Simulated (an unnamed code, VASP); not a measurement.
**Te2Mo: VASP beside the unnamed code**

INCAR

```
PREC     = Accurate       # precision mode
ENCUT    = 520            # plane-wave cutoff, eV
EDIFF    = 1E-7           # SCF threshold, eV
ISMEAR   = 0              # smearing method
SIGMA    = 0.05           # smearing width, eV
LREAL    = F              # projectors in reciprocal space
LASPH    = T              # aspherical terms in the spheres
NELM     = 100            # most SCF steps
ALGO     = Normal         # electronic algorithm
ISIF     = 2              # what is computed and relaxed
LWAVE    = F              # write WAVECAR
LCHARG   = F              # write CHGCAR
GGA      = PE             # functional
IVDW     = 12             # dispersion correction
NBANDS   = 20             # bands
```

KPOINTS

```
regular mesh
0
Gamma
  9 9 4
```

Contents of POSCAR:

```
Te2Mo
1.0
    3.4951583719      0.0000000000      0.0000000000
   -1.7475791860      3.0268959403      0.0000000000
    0.0000000000      0.0000000000      7.6245546660
Te Mo
2 1
Direct
    0.3247932314      0.6495864627      0.7614144829
    0.3418734353      0.6837468706      0.2385855171
    0.0000000000      0.0000000000      0.0000000000
```

Input for the unnamed code:

```yaml
crystal:
  lattice:
    - [3.4951583719, 0.0, 0.0]
    - [-1.747579186, 3.0268959403, 0.0]
    - [0.0, 0.0, 7.624554666]
  atoms:
    - { symbol: Te, position: [0.3247932314, 0.6495864627, 0.7614144829] }
    - { symbol: Te, position: [0.3418734353, 0.6837468706, 0.2385855171] }
    - { symbol: Mo, position: [0.0, 0.0, 0.0] }
basis:
  ecutwfc: 420
kpoints:
  mp_grid: { grid: [9, 9, 4] }
hamiltonian:
  xc: pbe
  dispersion: d3bj
scf:
  occupations: { method: gaussian, width: 0.05 }
output:
  forces: true
  stress: true
  eigenvalues: true
```

Change from the starting cell: mode 5 frozen in at -0.052 Å, strain +e along z and -e/2 along x and y +0.0000.

Alike in both runs: task single point; functional PBE; dispersion D3(BJ); k mesh 9 × 9 × 4; occupations gaussian, width 0.05 eV; no spin polarisation.

```csv
,VASP,unnamed code
version,VASP 6.6.1,unnamed code
potentials or method,"VASP PAW PBE potentials, release 64 (Te, Mo_sv)","scalar-relativistic, plane waves, PAW"
plane-wave cutoff (eV),520,420
valence electrons in the cell,26,46
```

VASP gave:

- gap on the k mesh at the Fermi level (eV): 0.97
- least direct gap on the mesh (eV): 1.17
- pressure (GPa): 0.1
- traceless stress, the component that is largest in VASP (GPa): -2.43
- rms of the force components (eV/Å): 0.153

Question: What did the unnamed code give for the same quantities?

Answer: gap on the k mesh at the Fermi level (eV): 0.97; least direct gap on the mesh (eV): 1.17; pressure (GPa): 0.1; traceless stress, the component that is largest in VASP (GPa): -2.44; rms of the force components (eV/Å): 0.153.

Atom by atom the forces differ by 0.006 eV/Å (rms over components). VASP's potentials hold 26 valence electrons a cell and the unnamed code's 46, so a difference there can come from the potentials and not from the codes.

Neither program's run includes spin-orbit coupling.

How long it took:

- unnamed code: 21 s of wall time on 1 thread of an Arm Neoverse V1, started by `dft run input.yaml --threads 1 --pin off --max-ram 2048MiB --backend cpu --events-out ev --progress --plain --runs-dir out`.

Each time is that of a single run on a host shared with other jobs, which can slow it. A time includes anything else that the run computed. The unnamed code was a development build.
